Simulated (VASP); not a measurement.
A run of VASP 6.6.1 is set up as follows.

INCAR

```
PREC     = Accurate       # precision mode
ENCUT    = 520            # plane-wave cutoff, eV
EDIFF    = 1E-6           # SCF threshold, eV
ISMEAR   = 1              # smearing method
SIGMA    = 0.1            # smearing width, eV
LREAL    = Auto         
LASPH    = T              # aspherical terms in the spheres
NELM     = 120            # most SCF steps
ALGO     = Normal         # electronic algorithm
ISIF     = 2              # what is computed and relaxed
LWAVE    = F              # write WAVECAR
LCHARG   = F              # write CHGCAR
GGA      = PE             # functional
NBANDS   = 138            # bands
GGA_COMPAT= F
```

The input KPOINTS:

```
Automatic mesh
0
Gamma
  3 2 3
```

The input POSCAR:

```
Si16Ni16F
1.0
   -5.1384090200      3.3970617200      5.5985037800
    5.1384090200     -3.3970617200      5.5985037800
    5.1384090200      3.3970617200     -5.5985037800
Si Ni F
16 16 1
Direct
    0.1708858629      0.2034102771      0.7887529469
    0.1725550190      0.7048975561      0.2854656567
    0.6665599541      0.2156536032      0.2870466822
    0.6899976285      0.7091963517      0.7994998241
    0.3391944939      0.2982533576      0.2171398384
    0.3382767431      0.7990548378      0.7191920043
    0.8514149543      0.2996048842      0.7222492073
    0.8505566105      0.8060550405      0.2214485582
    0.4070363441      0.1240343025      0.5815253771
    0.3419935803      0.6223071736      0.0425593025
    0.8257454005      0.1039334127      0.0290551469
    0.8389724896      0.6194139068      0.5417752443
    0.2201342784      0.4552964541      0.5009271440
    0.1704641491      0.8820118420      0.9632578679
    0.6754039633      0.3836396504      0.9698247760
    0.6806652514      0.8848649586      0.4653789477
    0.4738119720      0.0990072933      0.8847461781
    0.4754348213      0.5991389135      0.3831500702
    0.9125850085      0.0842168808      0.3688476826
    0.9861185932      0.6013006645      0.8876449691
    0.0353753717      0.4023217221      0.1240402546
    0.0402639614      0.9016781294      0.6270027661
    0.5740137303      0.4157953988      0.6432145609
    0.5208049248      0.8994134524      0.1139100692
    0.0424651506      0.4187106588      0.6367032429
    0.0460129529      0.9110090036      0.1342365872
    0.5337456862      0.4166311931      0.1306369666
    0.5416058970      0.9005186890      0.6278525628
    0.4825676067      0.0921297646      0.3719365901
    0.4938266852      0.5981785055      0.8922695035
    0.9763099317      0.0919741335      0.8785871316
    0.9633478705      0.5931109375      0.3644830119
    0.1916729649      0.2221021785      0.4602409510
```

Potentials or basis: VASP PAW PBE potentials, release 64 (Si, Ni, F).

Run with:

```sh
$ cat potpaw_PBE.64/Si/POTCAR potpaw_PBE.64/Ni/POTCAR potpaw_PBE.64/F/POTCAR > POTCAR
$ mpirun -np 1 vasp_std > vasp.out
```

**Question.** What does it give for the largest force?

**Answer.** 0.206 eV/Å.

**Question.** Estimate the pressure.

**Answer.** 6.4 GPa.

**Question.** Estimate the band gap on the k mesh.

**Answer.** Zero (an odd number of electrons rules out a gap without spin polarisation).

Stress tensor (GPa, compression positive):
```
 7.52 -1.70  0.34
-1.70  5.23  2.00
 0.34  2.00  6.34
```

Caveat: the k points lie up to 0.41 Å⁻¹ apart, too coarse for converged energies and pressures of a metal; an odd number of electrons without spin polarisation forces a metal; a magnetic or distorted state may lie lower; the run has no spin polarisation. Spin polarisation is off, so any magnetic state and its effect on volume and gap are missing.

Time and hardware: the PBE single point behind this (33 atoms in its input) took 67 min on one MPI rank of Intel Xeon 8259CL. The host was shared with other jobs, which can slow a run.
